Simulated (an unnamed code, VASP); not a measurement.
# Two plane-wave programs on SiO2

```
Si O
1.0
     3.97557    2.29530    2.61654
    -3.97557    2.29530    2.61654
     0.00000   -4.59060    2.61654
Si O
3 6
Direct
  0.29809 0.51104 0.71716
  0.50199 0.72280 0.28192
  0.72500 0.28199 0.50598
  0.32883 0.66441 0.99771
  0.65689 0.99418 0.31737
  0.00316 0.33678 0.66226
  0.69334 0.49740 0.31900
  0.49368 0.31114 0.69276
  0.31652 0.69124 0.50483
```

Change from the starting cell: atoms moved at random, drawn with an rms of 0.05 Å.

Alike in both runs: task single point; functional PBE; k mesh 5 × 5 × 5; occupations fermi-dirac, width 0.05 eV; no spin polarisation.

|  | VASP | unnamed code |
| --- | --- | --- |
| version | VASP 6.6.1 | unnamed code |
| potentials or method | VASP PAW PBE potentials, release 64 (Si, O) | unnamed-code PAW |
| plane-wave cutoff (eV) | 600 | 420 |
| valence electrons in the cell | 48 | 48 |

|  | VASP | unnamed code | unnamed code less VASP |
| --- | --- | --- | --- |
| gap on the k mesh at the Fermi level (eV) | 5.64 | 5.64 | -0.001 |
| least direct gap on the mesh (eV) | 5.71 | 5.70 | -0.004 |
| pressure (GPa) | 5.7 | 5.8 | +0.08 |
| traceless stress, the component that is largest in VASP (GPa) | -2.76 | -2.70 | +0.056 |
| rms of the force components (eV/Å) | 1.670 | 1.653 | -0.0174 |

Atom by atom the forces differ by 0.033 eV/Å (rms over components). With one functional, cell and mesh, what is left measures potentials, basis and numerics.

Noted on the unnamed code's run: odd divisions of the mesh miss points on the zone boundary, where band edges often lie, so the gap on the mesh can be too wide.

Time and hardware:

|  | VASP | unnamed code |
| --- | --- | --- |
| wall time | not given | 12 s |
| run on | 1 core | 4 threads |
| processor | virtual AMD Turin | Arm Neoverse V1 |
| launch command | `mpirun -np 1 vasp_std > vasp.out` | `dft run input.yaml --threads 4 --pin off --max-ram 11264MiB --backend cpu --events-out ev --progress --plain --runs-dir out` |

Each time is that of a single run on a host shared with other jobs, which can slow it. A time includes anything else that the run computed. The unnamed code was a development build. These times show the scale of the cost.
